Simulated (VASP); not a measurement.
Gd:

```
Gd
1.0
     3.63600    0.00000    0.00000
    -1.81800    3.14887    0.00000
     0.00000    0.00000    5.78260
Gd
2
Cartesian
  1.8180 1.0496 4.3369
  0.0000 2.0992 1.4457
```

Program: VASP 6.6.1. Alike in all runs: task single point; potentials or basis VASP PAW PBE potentials, release 64 (Gd); cell as given; smearing fermi-dirac 0.05 eV.

Task: Order these runs on this cell by their pressure, lowest first.
A. level PBE; spin collinear, zero start; fixed moment (μB) 0.0; k mesh 7 × 7 × 4; cutoff (eV) 600
B. level B3LYP; spin collinear, ferromagnetic start; k mesh 4 × 4 × 3; cutoff (eV) 520; grid for exact exchange (PRECFOCK) Normal; share of exact exchange 0.2
C. level HF; spin collinear, ferromagnetic start; k mesh 4 × 4 × 3; cutoff (eV) 520; grid for exact exchange (PRECFOCK) Normal; share of exact exchange 1
D. level PBEsol; spin collinear, antiferromagnetic start; k mesh 8 × 8 × 5; cutoff (eV) 520

Result: D (-2.6 GPa), A (0.3 GPa), B (2.6 GPa), C (10.8 GPa).

Caveats: some runs use coarse meshes; the PAW data sets were made with another functional, which shifts forces and pressure a little (at least some runs); the antiferromagnetic order is the one typed at the start, and another may lie lower (at least some runs); the total moment is fixed, so each spin has its own Fermi level (at least some runs).

Wall time of the runs with 2 atoms in the input: PBEsol single point, 4.2 min on one MPI rank; PBE single point, 14 min on one MPI rank; B3LYP single point, 23 min on 4 MPI ranks; HF single point, 2.8 h on 2 MPI ranks. They ran on various AMD EPYC and Intel Xeon processors. Launch command of the longest: `mpirun -np 2 vasp_std > vasp.out`. Each time covers all that its run computed. The hosts were shared with other jobs.
